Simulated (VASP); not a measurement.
# Mn: single point with BLYP

The system is Mn.

```
Mn
1.0
     0.00000    2.40361    2.40361
     2.40361    0.00000    2.40361
     2.40361    2.40361    0.00000
Mn
2
Direct
  0.12500 0.12500 0.12500
  0.87500 0.87500 0.87500
```

This cell differs from its parent crystal: volume scaled by 0.88.

* Program: VASP 6.6.1
* Task: single point
* Functional: BLYP
* Potentials or basis: VASP PAW PBE potentials, release 64 (Mn_pv)
* Cutoff: 520 eV
* k mesh: 12 × 12 × 12
* Occupations: fermi-dirac, width 0.1 eV
* Spin: no spin polarisation
* Dipole correction: no
* Further INCAR settings: ALGO = Normal; EDIFF = 1e-06; NBANDS = 20

- Pressure: 23.1 GPa
- Band gap on the k mesh: zero (band 13 reaches 7.96 eV, above the bottom of band 14 at 7.28 eV)

Levels at points of the mesh, in eV from the Fermi level:
```
           k point  band 10  band 11  band 12  band 13  band 14  band 15  band 16  band 17
(0.00, 0.00, 0.00)    -1.90    -1.90    -1.90     0.41     0.41     0.41     2.51     2.51
(0.50, 0.00, 0.00)    -2.28    -1.98    -1.98    -0.31     1.18     1.18     2.14     2.14
(0.50, 0.50, 0.00)    -1.89    -0.49    -0.49     0.00     0.00     2.37     2.37     3.94
```

Wall time 38 s on 1 thread of Intel(R) Xeon(R) Platinum 8488C (Sapphire Rapids) (shared host), peak memory 0.16 GiB.

Caveat: the PAW data sets were made with another functional, which shifts forces and pressure a little; the run has no spin polarisation. Spin polarisation is off, so any magnetic state and its effect on volume and gap are missing.
